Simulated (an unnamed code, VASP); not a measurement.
## CoH in VASP and in the unnamed code

```
CELL_PARAMETERS angstrom
0.00000 1.84296 1.84296
1.84296 0.00000 1.84296
1.84296 1.84296 0.00000
ATOMIC_POSITIONS crystal
Co 0.96250 0.96250 0.03750
H 0.53750 0.53750 0.46250
```

Change from the starting cell: shortest bond scaled by 0.85, PAW files.

Alike in both runs: task electric field gradients; functional r2SCAN; k mesh 13 × 13 × 13; occupations fermi-dirac, width 0.05 eV; collinear spin.

|  | VASP | unnamed code |
| --- | --- | --- |
| version | VASP 6.6.1 | unnamed code |
| potentials or method | VASP PAW PBE potentials, release 64 (Co_sv, H) | PAW with the unnamed code's default frozen-core files, scalar-relativistic |
| plane-wave cutoff (eV) | 560 | 500 |
| valence electrons in the cell | 18 | 18 |

```csv
,VASP,unnamed code,unnamed code less VASP
rms of the force components (eV/Å),0.532,0.522,-0.0102
net moment per atom (μB),0.71,0.71,-0.001
size of the moment on the site where the two differ most (μB),1.52,1.34,-0.184
size of Vzz on the site where it differs most (V/Å²),12.3,12.5,+0.15
```

VASP's potentials were made for PBE, not for r2SCAN. Site moments also hang on the region over which each program counts them. Atom by atom the forces differ by 0.010 eV/Å (rms over components). The unnamed code's warnings: stability check not made.

How long it took:

- unnamed code: 17 s of wall time on 1 thread of an Intel Xeon 6975P-C (Granite Rapids), started by `dft run input.yaml --threads 1 --pin off --max-ram 3072MiB --backend cpu --events-out ev --progress --plain --runs-dir out`.

Each run was timed once on a shared host, so it is rough. A run may also have computed things that aren't shown. The unnamed code was a development build.
